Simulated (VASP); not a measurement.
# Mn (Pm-3m) in VASP: a series of runs, part 2 of 2

VASP 6.6.1. The steps go on from the part before.

### Step 3. Single point, PBEsol (volume scaled by 0.92)

INCAR reads:

```
  PREC = Accurate
  ENCUT = 520
  EDIFF = 1E-6
  ISMEAR = -1
  SIGMA = 0.1
  LREAL = F
  LASPH = T
  NELM = 60
  ALGO = Normal
  ISIF = 2
  LWAVE = F
  LCHARG = F
  GGA = PS
  NBANDS = 12
```

KPOINTS reads:

```
Automatic mesh
0
Gamma
  16 16 16
```

POSCAR reads:

```
Mn
1.0
    2.1914249592      0.0000000000      0.0000000000
    0.0000000000      2.1914249592      0.0000000000
    0.0000000000      0.0000000000      2.1914249592
Mn
1
Direct
    0.0000000000      0.0000000000      0.0000000000
```

Potentials or basis: VASP PAW PBE potentials, release 64 (Mn_pv).

On the command line:

```bash
$ cat potpaw_PBE.64/Mn_pv/POTCAR > POTCAR
$ mpirun -np 1 vasp_std > vasp.out
```

OUTCAR:

```text
PREC = Accurate
   ENCUT = 520
   EDIFF = 1E-6
   ISMEAR = -1
   LREAL = F
   LASPH = T
   NELM = 60
   ISIF = 2
   GGA = PS

 ion  position               nearest neighbor table
   1  0.000  0.000  0.000-

  LATTYP: Found a simple cubic cell.
 ALAT       =     2.1914249592

  Lattice vectors:

 A1 = (   2.1914249592,   0.0000000000,   0.0000000000)
 A2 = (   0.0000000000,   2.1914249592,   0.0000000000)
 A3 = (   0.0000000000,   0.0000000000,   2.1914249592)

Analysis of symmetry for initial positions (statically):
=====================================================================
 Subroutine PRICEL returns:
 Original cell was already a primitive cell.

 Routine SETGRP: Setting up the symmetry group for a
 simple cubic supercell.

 Subroutine GETGRP returns: Found 48 space group operations
 (whereof 48 operations were pure point group operations)
 out of a pool of 48 trial point group operations.

The static configuration has the point symmetry O_h .

Analysis of symmetry for dynamics (positions and initial velocities):
=====================================================================
 Subroutine PRICEL returns:
 Original cell was already a primitive cell.

 Routine SETGRP: Setting up the symmetry group for a
 simple cubic supercell.

 Subroutine GETGRP returns: Found 48 space group operations
 (whereof 48 operations were pure point group operations)
 out of a pool of 48 trial point group operations.

The dynamic configuration has the point symmetry O_h .

 Subroutine INISYM returns: Found 48 space group operations
 (whereof 48 operations are pure point group operations),
 and found     1 'primitive' translations

----------------------------------------------------------------------------------------

                                     Primitive cell
[... 106 lines left out ...]
   IALGO  =     38    algorithm
   IMIX   =      4    mixing-type and parameters
     AMIX     =   0.40;   BMIX     =  1.00
     AMIX_MAG =   1.60;   BMIX_MAG =  1.00
  volume/ion in A,a.u.               =      10.52        71.02
  Fermi-wavevector in a.u.,A,eV,Ry     =   1.756559  3.319415 41.980757  3.085499
  Thomas-Fermi vector in A             =   2.826085
   LORBIT       =      0    0 simple, 1 ext, 2 COOP (PROOUT), +10 PAW based schemes
   GGA     = PS    functional components
   LHFCALC =     F    Hartree Fock is set to
   AEXX    =    0.0000 exact exchange contribution
   IVDW    =     0    specifies the selected vdW correction
   LEPSILON=     F    determine dielectric tensor
   LRPA    =     F    only Hartree local field effects (RPA)
 non-spin polarized calculation
  energy-cutoff  :      520.00
  volume of cell :       10.52
 maximum number of plane-waves:       300
   NGX =  9   NGY =  9   NGZ =  9

 number of electron      12.9999993 magnetization

 Free energy of the ion-electron system (eV)
  ---------------------------------------------------
  ext. energy  EPLUGINS =         0.00000000
  ---------------------------------------------------
  free energy    TOTEN  =        -8.73409145 eV

  energy without entropy =       -8.68075569  energy(sigma->0) =       -8.70742357

 E-fermi :  11.0454     XC(G=0): -14.1894

 val. band max:       11.0400395374   @ k =   0.4375   0.4375   0.0625
 cond. band min:      11.0502360512   @ k =   0.5000   0.3750   0.2500
 fundamental gap:      0.0101965138
 Fermi energy:        11.0453686866

 k-point     1 :       0.0000    0.0000    0.0000
  band No.  band energies     occupation
      1     -36.4587      2.00000
      2     -36.4587      2.00000
      3     -36.4587      2.00000
      4       2.4313      2.00000
      5       6.7330      2.00000
      6       6.7330      2.00000
      7      13.0173      0.00000
      8      13.0173      0.00000
      9      13.0173      0.00000
     10      32.9742      0.00000
     11      32.9742      0.00000
     12      32.9742      0.00000
[... 331 lines left out ...]
 k-point    24 :       0.5000    0.1250    0.0000
  band No.  band energies     occupation
      1     -37.7019      2.00000
      2     -36.5254      2.00000
      3     -36.3287      2.00000
      4       7.4634      2.00000
      5       8.1350      2.00000
      6       8.3500      2.00000
      7      10.8898      1.65133
      8      12.4717      0.00000
      9      12.9068      0.00000
     10      18.7953      0.00000
     11      33.3227      0.00000
     12      38.2059      0.00000

 [... further k-points ...]
[... 5 lines left out ...]
  --------------------------------------------------------------------------------------
  -------------------------------------------------------------------------------------
  Total        1.5835662      1.5835662      1.5835662      0.0000000     -0.0000000      0.0000000
  in kB      241.0832328    241.0832328    241.0832328      0.0000000     -0.0000000      0.0000000
  external PRESSURE =     241.0832328 kB  Pullay stress =       0.0000000 kB

 VOLUME and BASIS-vectors are now :
 -----------------------------------------------------------------------------
  energy-cutoff  :      520.00
  volume of cell :       10.52
      direct lattice vectors                 reciprocal lattice vectors
     2.191424959  0.000000000  0.000000000     0.456324090  0.000000000  0.000000000
     0.000000000  2.191424959  0.000000000     0.000000000  0.456324090  0.000000000
     0.000000000  0.000000000  2.191424959     0.000000000  0.000000000  0.456324090

 POSITION                                       TOTAL-FORCE (eV/Angst)
 -----------------------------------------------------------------------------------
      0.00000      0.00000      0.00000         0.000000      0.000000      0.000000
 -----------------------------------------------------------------------------------
    total drift:                               -0.000000     -0.000000      0.000000

  FREE ENERGIE OF THE ION-ELECTRON SYSTEM (eV)
  ---------------------------------------------------
  free  energy   TOTEN  =        -8.7340914515 eV

  energy  without entropy=       -8.6807556914  energy(sigma->0) =       -8.70742357
```

OSZICAR:

```text
N       E                     dE             d eps       ncg     rms          rms(c)
DAV:   1     0.811017274838E+02    0.81102E+02   -0.78173E+03  4044   0.141E+03
DAV:   2    -0.840289410737E+01   -0.89505E+02   -0.85590E+02  4080   0.320E+02
DAV:   3    -0.984444138340E+01   -0.14415E+01   -0.14358E+01  4360   0.475E+01
DAV:   4    -0.985324227555E+01   -0.88009E-02   -0.88006E-02  4252   0.361E+00
DAV:   5    -0.985335235055E+01   -0.11008E-03   -0.11007E-03  4348   0.402E-01    0.135E+01
DAV:   6    -0.876880330567E+01    0.10845E+01   -0.34139E+00  4144   0.337E+01    0.149E+00
DAV:   7    -0.874192155373E+01    0.26882E-01   -0.86253E-02  4328   0.524E+00    0.125E+00
DAV:   8    -0.873407201278E+01    0.78495E-02   -0.32757E-03  4424   0.738E-01    0.839E-02
DAV:   9    -0.873410058900E+01   -0.28576E-04   -0.29630E-04  4156   0.269E-01    0.236E-02
DAV:  10    -0.873409029144E+01    0.10298E-04   -0.63632E-06  4424   0.383E-02    0.548E-03
DAV:  11    -0.873409138441E+01   -0.10930E-05   -0.74675E-07  2476   0.158E-02    0.510E-04
DAV:  12    -0.873409145151E+01   -0.67097E-07   -0.28791E-08  2084   0.236E-03
   1 F= -.87340915E+01 E0= -.87074236E+01  d E =-.533358E-01
```

Run time: 3.8 s. Hardware: 1 thread of Intel Xeon 6975P-C (Granite Rapids), shared host; peak memory 0.12 GiB.

What came out:

```yaml
Free_energy: -8.7341 eV
Pressure: 24.1 GPa
```

Caveat: the cell differs from its parent crystal (volume scaled by 0.92); the PAW data sets were made with another functional, which shifts forces and pressure a little; the run has no spin polarisation. Spin polarisation is off, so any magnetic state and its effect on volume and gap are missing.

### Step 4. Single point, PBEsol (volume scaled by 0.96)

INCAR reads:

```
PREC = Accurate
ENCUT = 520
EDIFF = 1E-6
ISMEAR = -1
SIGMA = 0.1
LREAL = F
LASPH = T
NELM = 80
ALGO = Normal
ISIF = 2
LWAVE = F
LCHARG = T
GGA = PS
LELF = T
LVHAR = T
NBANDS = 12
```

KPOINTS is that of step 3.

POSCAR reads:

```
Mn
1.0
    2.2227352603      0.0000000000      0.0000000000
    0.0000000000      2.2227352603      0.0000000000
    0.0000000000      0.0000000000      2.2227352603
Mn
1
Direct
    0.0000000000      0.0000000000      0.0000000000
```

On the command line:

```bash
$ cat potpaw_PBE.64/Mn_pv/POTCAR > POTCAR
$ mpirun -np 1 vasp_std > vasp.out
```

Run time: 6.9 s. Hardware: 1 thread of Intel Xeon 6975P-C (Granite Rapids), shared host; peak memory 0.13 GiB.

It converged, with:

```
Free energy : -8.7837 eV
Pressure    : 11.0 GPa
```

Levels at points of the mesh, in eV from the Fermi level:
```csv
k point,band 4,band 5,band 6,band 7,band 8,band 9
"(0.00, 0.00, 0.00)",-8.41,-4.08,-4.08,1.86,1.86,1.86
"(0.50, 0.00, 0.00)",-3.85,-3.27,-1.13,-0.20,-0.20,2.04
"(0.50, 0.50, 0.00)",-5.54,-2.44,0.24,0.24,3.26,6.48
"(0.50, 0.50, 0.50)",-3.82,-3.82,-3.82,3.37,3.37,12.05
```

Caveat: the cell differs from its parent crystal (volume scaled by 0.96); the PAW data sets were made with another functional, which shifts forces and pressure a little; the run has no spin polarisation. Spin polarisation is off, so any magnetic state and its effect on volume and gap are missing.

### Step 5. Single point, PBEsol

This run uses another cell than the first one, of 11.44 Å³/atom, 1.136 times its volume.

INCAR reads:

```
SYSTEM = Mn
  ALGO = Normal
  EDIFF = 1E-6
  ENCUT = 520
  GGA = PS
  ISIF = 2
  ISMEAR = -1
  LASPH = .True.
  LCHARG = .False.
  LREAL = .False.
  LWAVE = .False.
  NBANDS = 12
  NELM = 60
  PREC = Accurate
  SIGMA = 0.1
```

KPOINTS reads:

```
k-points
0
Gamma
  16 16 16
  0 0 0
```

POSCAR reads:

```
Mn
1.0
    2.2531874726      0.0000000000      0.0000000000
    0.0000000000      2.2531874726      0.0000000000
    0.0000000000      0.0000000000      2.2531874726
Mn
1
Direct
    0.0000000000      0.0000000000      0.0000000000
```

On the command line:

```bash
$ cat potpaw_PBE.64/Mn_pv/POTCAR > POTCAR
$ mpirun -np 1 vasp_std > vasp.out
```

It took 6.5 s on 1 thread of Intel Xeon 6975P-C (Granite Rapids), shared host; peak memory 0.13 GiB.

Results (log left out):

```yaml
Free_energy: -8.7996 eV
Pressure: 0.4 GPa
```

Levels at points of the mesh, in eV from the Fermi level:
```tsv
k point	band 4	band 5	band 6	band 7	band 8	band 9
(0.00, 0.00, 0.00)	-8.21	-3.86	-3.86	1.75	1.75	1.75
(0.50, 0.00, 0.00)	-3.74	-3.10	-1.09	-0.18	-0.18	1.93
(0.50, 0.50, 0.00)	-5.22	-2.34	0.23	0.23	3.08	6.24
(0.50, 0.50, 0.50)	-3.60	-3.60	-3.60	3.18	3.18	12.02
```

Caveat: the PAW data sets were made with another functional, which shifts forces and pressure a little; the run has no spin polarisation. Spin polarisation is off, so any magnetic state and its effect on volume and gap are missing.

### Step 6. Single point, PBEsol (volume scaled by 1.04)

INCAR reads:

```
SYSTEM = Mn
  PREC = Accurate
  ENCUT = 520
  EDIFF = 1E-6
  ISMEAR = -1
  SIGMA = 0.1
  LREAL = .False.
  LASPH = .True.
  NELM = 60
  ALGO = Normal
  ISIF = 2
  LWAVE = .False.
  LCHARG = .False.
  GGA = PS
  NBANDS = 12
```

KPOINTS reads:

```
regular mesh
0
Gamma
  16 16 16
  0 0 0
```

POSCAR reads:

```
Mn
1.0
    2.2828380764      0.0000000000      0.0000000000
    0.0000000000      2.2828380764      0.0000000000
    0.0000000000      0.0000000000      2.2828380764
Mn
1
Direct
    0.0000000000      0.0000000000      0.0000000000
```

Potentials or basis: VASP PAW PBE potentials, release 64 (Mn_pv).

On the command line:

```bash
$ cat potpaw_PBE.64/Mn_pv/POTCAR > POTCAR
$ mpirun -np 1 vasp_std > vasp.out
```

Wall time 6.6 s (1 thread of Intel Xeon 6975P-C (Granite Rapids), shared host); peak memory 0.13 GiB.

Results (log left out):

* Free energy: -8.7882 eV
* Pressure: -8.2 GPa

Levels at points of the mesh, in eV from the Fermi level:
```
           k point  band 4  band 5  band 6  band 7  band 8  band 9
(0.00, 0.00, 0.00)   -8.02   -3.66   -3.66    1.66    1.66    1.66
(0.50, 0.00, 0.00)   -3.64   -2.94   -1.05   -0.17   -0.17    1.82
(0.50, 0.50, 0.00)   -4.94   -2.25    0.22    0.22    2.91    6.03
(0.50, 0.50, 0.50)   -3.40   -3.40   -3.40    3.01    3.01   11.98
```

Caveat: the cell differs from its parent crystal (volume scaled by 1.04); the PAW data sets were made with another functional, which shifts forces and pressure a little; the run has no spin polarisation.

### Step 7. Overview

```csv
cell,gap on the mesh (eV),pressure (GPa)
"a = 2.159 Å, 1 atom",none,40.4
"a = 2.191 Å, 1 atom",none,24.1
"a = 2.223 Å, 1 atom",none,11.0
"a = 2.253 Å, 1 atom",none,0.4
"a = 2.283 Å, 1 atom",none,-8.2
```

Alike in all rows: task single point; level PBEsol; potentials or basis VASP PAW PBE potentials, release 64 (Mn_pv); no spin polarisation; k mesh 16 × 16 × 16; cutoff (eV) 520; smearing fermi-dirac 0.1 eV.

Caveats: the PAW data sets were made with another functional, which shifts forces and pressure a little; the run has no spin polarisation.

Total energies depend on the potentials used, so only differences within one code and one set of settings carry meaning.
